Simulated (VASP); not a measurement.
# HfO2 (Fm-3m) in VASP: further runs

Runs on HfO2. Level: LDA. Tasks: single point, relaxation of cell and atoms.

All numbers are computed with VASP 6.6.1; they aren't measurements. Logs are shortened: lines on timing, memory, paths and dates and some standing lists are left out, and cuts for length are marked.

## Step 1: The cell of the first run

Symmetry: Fm-3m, No. 225, cubic system. Conventional cell: a = 5.001 Å, b = 5.001 Å, c = 5.001 Å, α = 90.00°, β = 90.00°, γ = 90.00°. Hf (site symmetry m-3m) has 8 O at 2.17 Å within 2.9 Å. O (site symmetry -43m) has 4 Hf at 2.17 Å and 6 O at 2.50 Å within 2.9 Å.

## Step 2: Single point, LDA

INCAR

```
SYSTEM = HfO2
ALGO = Normal
EDIFF = 1E-6
ENCUT = 600
GGA = CA
GGA_COMPAT = .False.
ISIF = 2
ISMEAR = 0
LASPH = .True.
LCHARG = .True.
LELF = .True.
LREAL = .False.
LVHAR = .True.
LWAVE = .False.
NBANDS = 18
NELM = 120
PREC = Accurate
SIGMA = 0.02
```

KPOINTS

```
k-points
0
Gamma
  8 8 8
  0 0 0
```

POSCAR

```
HfO2
1.0
    0.0000000000      2.5005395298      2.5005395298
    2.5005395298      0.0000000000      2.5005395298
    2.5005395298      2.5005395298      0.0000000000
Hf O
1 2
Direct
    0.0000000000      0.0000000000      0.0000000000
    0.2500000000      0.2500000000      0.2500000000
    0.7500000000      0.7500000000      0.7500000000
```

Potentials or basis: VASP PAW LDA potentials, release 64 (Hf_pv, O).

Run with:

```
> cat potpaw_LDA.64/Hf_pv/POTCAR potpaw_LDA.64/O/POTCAR > POTCAR
> mpirun -np 1 vasp_std > vasp.out
```

OUTCAR:

```text
SYSTEM = HfO2
   EDIFF = 1E-6
   ENCUT = 600
   GGA = CA
   ISIF = 2
   ISMEAR = 0
   LASPH = .True.
   LREAL = .False.
   NELM = 120
   PREC = Accurate

 ion  position               nearest neighbor table
   1  0.000  0.000  0.000-   3 2.17   3 2.17   3 2.17   2 2.17   3 2.17   2 2.17   2 2.17   2 2.17

   2  0.250  0.250  0.250-   1 2.17   1 2.17   1 2.17   1 2.17
   3  0.750  0.750  0.750-   1 2.17   1 2.17   1 2.17   1 2.17

  LATTYP: Found a face centered cubic cell.
 ALAT       =     5.0010790596

  Lattice vectors:

 A1 = (   0.0000000000,   2.5005395298,   2.5005395298)
 A2 = (   2.5005395298,   0.0000000000,   2.5005395298)
 A3 = (   2.5005395298,   2.5005395298,   0.0000000000)

Analysis of symmetry for initial positions (statically):
=====================================================================
 Subroutine PRICEL returns:
 Original cell was already a primitive cell.

 Routine SETGRP: Setting up the symmetry group for a
 face centered cubic supercell.

 Subroutine GETGRP returns: Found 48 space group operations
 (whereof 48 operations were pure point group operations)
 out of a pool of 48 trial point group operations.

The static configuration has the point symmetry O_h .

Analysis of symmetry for dynamics (positions and initial velocities):
=====================================================================
 Subroutine PRICEL returns:
 Original cell was already a primitive cell.

 Routine SETGRP: Setting up the symmetry group for a
 face centered cubic supercell.

 Subroutine GETGRP returns: Found 48 space group operations
 (whereof 48 operations were pure point group operations)
 out of a pool of 48 trial point group operations.

The dynamic configuration has the point symmetry O_h .

 Subroutine INISYM returns: Found 48 space group operations
 (whereof 48 operations are pure point group operations),
 and found     1 'primitive' translations

----------------------------------------------------------------------------------------

                                     Primitive cell

  volume of cell :      31.2702

  direct lattice vectors                    reciprocal lattice vectors
     0.000000000  2.500539530  2.500539530    -0.199956847  0.199956847  0.199956847
     2.500539530  0.000000000  2.500539530     0.199956847 -0.199956847  0.199956847
     2.500539530  2.500539530  0.000000000     0.199956847  0.199956847 -0.199956847

  length of vectors
     3.536296916  3.536296916  3.536296916     0.346335418  0.346335418  0.346335418

  position of ions in fractional coordinates (direct lattice)
     0.000000000  0.000000000  0.000000000
     0.250000000  0.250000000  0.250000000
     0.750000000  0.750000000  0.750000000

  ion indices of the primitive-cell ions
   primitive index   ion index
                 1           1
                 2           2
                 3           3

----------------------------------------------------------------------------------------

 KPOINTS: k-points

Automatic generation of k-mesh.
 Grid dimensions read from file:
 generate k-points for:    8    8    8

 Generating k-lattice:

  Cartesian coordinates                     Fractional coordinates (reciprocal lattice)
    -0.024994606  0.024994606  0.024994606     0.125000000  0.000000000  0.000000000
     0.024994606 -0.024994606  0.024994606     0.000000000  0.125000000  0.000000000
     0.024994606  0.024994606 -0.024994606     0.000000000  0.000000000  0.125000000

  Length of vectors
     0.043291927  0.043291927  0.043291927

  Shift w.r.t. Gamma in fractional coordinates (k-lattice)
     0.000000000  0.000000000  0.000000000

 Subroutine IBZKPT returns following result:
 ===========================================

 Found     29 irreducible k-points:

 Following reciprocal coordinates:
            Coordinates               Weight
  0.000000  0.000000  0.000000      1.000000
  0.125000  0.000000  0.000000      8.000000
  0.250000  0.000000  0.000000      8.000000
  0.375000  0.000000  0.000000      8.000000
  0.500000  0.000000  0.000000      4.000000
  0.125000  0.125000  0.000000      6.000000
[... 16 lines left out ...]
  0.500000  0.250000  0.125000     48.000000
 -0.375000  0.250000  0.125000     24.000000
 [... further k-points ...]
   k-points           NKPTS =     29   k-points in BZ     NKDIM =     29   number of bands    NBANDS=     18
   number of dos      NEDOS =    301   number of ions     NIONS =      3
   total plane-waves  NPLWV =  21952
   dimension x,y,z NGX =    28 NGY =   28 NGZ =   28
   dimension x,y,z NGXF=    56 NGYF=   56 NGZF=   56
   ions per type =               1   2
   NGX,Y,Z   is equivalent  to a cutoff of  13.16, 13.16, 13.16 a.u.
   NGXF,Y,Z  is equivalent  to a cutoff of  26.33, 26.33, 26.33 a.u.
 SYSTEM =  HfO2
   PREC   = accura    normal or accurate (medium, high low for compatibility)
   ISTART =      0    job   : 0-new  1-cont  2-samecut
   ICHARG =      2    charge: 1-file 2-atom 10-const
   ISPIN  =      1    spin polarized calculation?
   LNONCOLLINEAR =      F non collinear calculations
   LSORBIT =      F    spin-orbit coupling
   LASPH  =      T    aspherical Exc in radial PAW
   ENCUT  =  600.0 eV  44.10 Ry    6.64 a.u.   7.06  7.06  7.06*2*pi/ulx,y,z
   NELM   =    120;   NELMIN=  2; NELMDL= -5     # of ELM steps
   EDIFF  = 0.1E-05   stopping-criterion for ELM
   LREAL  =      F    real-space projection
   EDIFFG = 0.1E-04   stopping-criterion for IOM
   NSW    =      0    number of steps for IOM
   IBRION =     -1    ionic relax: 0-MD 1-quasi-New 2-CG
   NFREE  =      0    steps in history (QN), initial steepest desc. (CG)
   ISIF   =      2    stress and relaxation
   ISYM   =      2    0-nonsym 1-usesym 2-fastsym
   POTIM  = 0.5000    time-step for ionic-motion
   TEBEG  =    0.0;   TEEND  =   0.0 temperature during run
   PSTRESS=    0.0 pullay stress
   NELECT =      22.0000    total number of electrons
   NUPDOWN=      -1.0000    fix difference up-down
   EMIN   =  10.00;   EMAX   =-10.00  energy-range for DOS
   EFERMI =   0.00;   METHOD = LEGACY
   ISMEAR =     0;   SIGMA  =   0.02  broadening in eV -4-tet -1-fermi 0-gaus
   EFERMI_NEDOS =   21; number of points for ismear=-14 and -15
   IALGO  =     38    algorithm
   IMIX   =      4    mixing-type and parameters
     AMIX     =   0.40;   BMIX     =  1.00
     AMIX_MAG =   1.60;   BMIX_MAG =  1.00
  volume/ion in A,a.u.               =      10.42        70.34
  Fermi-wavevector in a.u.,A,eV,Ry     =   1.456036  2.751508 28.844892  2.120040
  Thomas-Fermi vector in A             =   2.573001
   LORBIT       =      0    0 simple, 1 ext, 2 COOP (PROOUT), +10 PAW based schemes
   GGA     = CA    functional components
   LHFCALC =     F    Hartree Fock is set to
   AEXX    =    0.0000 exact exchange contribution
   IVDW    =     0    specifies the selected vdW correction
   LEPSILON=     F    determine dielectric tensor
   LRPA    =     F    only Hartree local field effects (RPA)
 non-spin polarized calculation
 Gauss-broadening in eV      SIGMA  =   0.02
  energy-cutoff  :      600.00
  volume of cell :       31.27
 maximum number of plane-waves:      1056
   NGX = 15   NGY = 15   NGZ = 15

 number of electron      22.0000000 magnetization

 Free energy of the ion-electron system (eV)
  ---------------------------------------------------
  ext. energy  EPLUGINS =         0.00000000
  ---------------------------------------------------
  free energy    TOTEN  =       -33.07406550 eV

  energy without entropy =      -33.07406550  energy(sigma->0) =      -33.07406550

 E-fermi :   4.5827     XC(G=0): -12.5283

 val. band max:        4.4173559458   @ k =   0.5000   0.5000   0.0000
 cond. band min:       8.1208003103   @ k =   0.5000   0.5000   0.0000
 fundamental gap:      3.7034443645
 Fermi energy:         4.5827467040

 k-point     1 :       0.0000    0.0000    0.0000
  band No.  band energies     occupation
      1     -24.8937      2.00000
      2     -24.8937      2.00000
      3     -24.8937      2.00000
      4     -14.3185      2.00000
      5     -10.9440      2.00000
      6      -1.2490      2.00000
[... 10 lines left out ...]
     17      15.3090      0.00000
     18      17.2741      0.00000

 k-point     2 :       0.1250    0.0000    0.0000
  band No.  band energies     occupation
      1     -24.9794      2.00000
      2     -24.9029      2.00000
      3     -24.9029      2.00000
      4     -14.0797      2.00000
      5     -11.1429      2.00000
      6      -1.0885      2.00000
[... 10 lines left out ...]
     17      15.0108      0.00000
     18      17.2563      0.00000

 k-point     3 :       0.2500    0.0000    0.0000
  band No.  band energies     occupation
      1     -25.1763      2.00000
      2     -24.9250      2.00000
      3     -24.9250      2.00000
      4     -13.5234      2.00000
      5     -11.5258      2.00000
      6      -0.6967      2.00000
[... 10 lines left out ...]
     17      14.4897      0.00000
     18      17.1747      0.00000

 k-point     4 :       0.3750    0.0000    0.0000
  band No.  band energies     occupation
      1     -25.3610      2.00000
      2     -24.9469      2.00000
      3     -24.9469      2.00000
      4     -13.0800      2.00000
      5     -11.6967      2.00000
      6      -0.3177      2.00000
[... 375 lines left out ...]
      4     -13.0339      2.00000
      5     -11.8204      2.00000
      6      -0.6742      2.00000
[... 10 lines left out ...]
     17      14.5668      0.00000
     18      17.2396      0.00000

 k-point    23 :       0.5000    0.2500    0.1250
  band No.  band energies     occupation
      1     -25.3255      2.00000
      2     -25.0844      2.00000
      3     -24.9784      2.00000
      4     -12.6197      2.00000
      5     -11.9548      2.00000
      6      -0.6872      2.00000
[... 10 lines left out ...]
     17      15.3543      0.00000
     18      17.2290      0.00000

 k-point    24 :      -0.3750    0.2500    0.1250
  band No.  band energies     occupation
      1     -25.3607      2.00000
      2     -25.1119      2.00000
      3     -24.9908      2.00000
      4     -12.5522      2.00000
      5     -11.8843      2.00000
      6      -0.6906      2.00000
[... 10 lines left out ...]
     17      15.4418      0.00000
     18      17.2255      0.00000

 [... further k-points ...]

------------------------ aborting loop because EDIFF is reached ----------------------------------------

  FORCE on cell =-STRESS in cart. coord.  units (eV):
  Direction    XX          YY          ZZ          XY          YZ          ZX
  --------------------------------------------------------------------------------------
  -------------------------------------------------------------------------------------
  Total       -0.6878698     -0.6878698     -0.6878698      0.0000000      0.0000000     -0.0000000
  in kB      -35.2440381    -35.2440381    -35.2440381      0.0000000      0.0000000     -0.0000000
  external PRESSURE =     -35.2440381 kB  Pullay stress =       0.0000000 kB

 VOLUME and BASIS-vectors are now :
 -----------------------------------------------------------------------------
  energy-cutoff  :      600.00
  volume of cell :       31.27
      direct lattice vectors                 reciprocal lattice vectors
     0.000000000  2.500539530  2.500539530    -0.199956847  0.199956847  0.199956847
     2.500539530  0.000000000  2.500539530     0.199956847 -0.199956847  0.199956847
     2.500539530  2.500539530  0.000000000     0.199956847  0.199956847 -0.199956847

 POSITION                                       TOTAL-FORCE (eV/Angst)
 -----------------------------------------------------------------------------------
      0.00000      0.00000      0.00000         0.000000     -0.000000      0.000000
      1.25027      1.25027      1.25027        -0.000000      0.000000     -0.000000
      3.75081      3.75081      3.75081        -0.000000     -0.000000      0.000000
 -----------------------------------------------------------------------------------
    total drift:                                0.000000      0.000000      0.000000

  FREE ENERGIE OF THE ION-ELECTRON SYSTEM (eV)
  ---------------------------------------------------
  free  energy   TOTEN  =       -33.0740654996 eV

  energy  without entropy=      -33.0740654996  energy(sigma->0) =      -33.07406550
```

Wall time 16 s (1 thread of Intel Xeon (Emerald Rapids), shared host); peak memory 0.15 GiB.

What came out:

- Free energy: -33.0741 eV
- Pressure: -3.5 GPa
- Band gap on the k mesh: 3.70 eV

Caveat: the cell stands under tension; spin-orbit coupling is left out, which moves the levels of the heavy elements.

## Step 3: Relaxation of cell and atoms, LDA

This run uses another cell than the first one, of 11.15 Å³/atom.

INCAR

```
SYSTEM = HfO2
PREC = Accurate
ENCUT = 600
EDIFF = 1E-7
ISMEAR = 0
SIGMA = 0.1
LREAL = .FALSE.
LASPH = .TRUE.
NELM = 120
ALGO = Normal
ISIF = 3
LWAVE = .FALSE.
LCHARG = .FALSE.
GGA = CA
IBRION = 2
NSW = 100
EDIFFG = -0.05
GGA_COMPAT = .FALSE.
NELMIN = 4
```

KPOINTS

```
Automatic mesh
0
G
  6 6 6
  0 0 0
```

POSCAR

```
HfO2
1.0
    0.0000000000      2.5575000000      2.5575000000
    2.5575000000      0.0000000000      2.5575000000
    2.5575000000      2.5575000000      0.0000000000
Hf O
1 2
Direct
    0.0000000000      0.0000000000      0.0000000000
    0.2500000000      0.2500000000      0.2500000000
    0.7500000000      0.7500000000      0.7500000000
```

Potentials or basis: VASP PAW LDA potentials, release 64 (Hf_pv, O).

Run with:

```
> cat potpaw_LDA.64/Hf_pv/POTCAR potpaw_LDA.64/O/POTCAR > POTCAR
> mpirun -np 1 vasp_std > vasp.out
```

Run time: 53 s. Hardware: 1 thread of Intel Xeon 8481C, shared host; peak memory 0.16 GiB.

The run converged. Its results:

| Item | Value |
| --- | --- |
| Free energy | -33.0855 eV |
| Relaxed volume | 10.30 Å³/atom |
| Relaxed cell | a = 3.522 Å, b = 3.522 Å, c = 3.522 Å, α = 60.00°, β = 60.00°, γ = 60.00° |
| Space group after relaxing (to 0.1 Å) | Fm-3m (No. 225) |
| Energy gained by relaxing | 56.5 meV/atom |
| Ionic steps | 4 |
| Pressure after relaxing | -0.1 GPa |
| Band gap on the k mesh | 3.74 eV |

Step by step:
```csv
step,energy change (eV),largest force (eV/Å),pressure (GPa),volume (Å³)
1,0.0000,0.0000,-19.58,33.46
2,0.3008,0.0000,46.77,27.28
3,-0.1691,0.0000,-0.80,30.96
4,-0.1694,0.0000,-0.13,30.89
```

Final structure:
```
Hf O
1.0
     0.00000    2.49031    2.49031
     2.49031    0.00000    2.49031
     2.49031    2.49031    0.00000
Hf O
1 2
Direct
  0.00000 0.00000 0.00000
  0.25000 0.25000 0.25000
  0.75000 0.75000 0.75000
```

Levels at points of the mesh, in eV from the valence-band top:
| k point | band 8 | band 9 | band 10 | band 11 | band 12 | band 13 | band 14 | band 15 |
| --- | --- | --- | --- | --- | --- | --- | --- | --- |
| (0.00, 0.00, 0.00) | -5.75 | -0.64 | -0.64 | -0.64 | 3.81 | 3.81 | 6.12 | 11.05 |
| (0.50, 0.00, 0.00) | -3.14 | -2.88 | -1.90 | -1.90 | 4.62 | 4.62 | 7.45 | 8.97 |
| (0.50, 0.50, 0.00) | -3.60 | -1.64 | -1.64 | 0.00 | 3.74 | 5.61 | 7.10 | 8.56 |

Caveat: spin-orbit coupling is left out, which moves the levels of the heavy elements. A k mesh can miss the band edges.
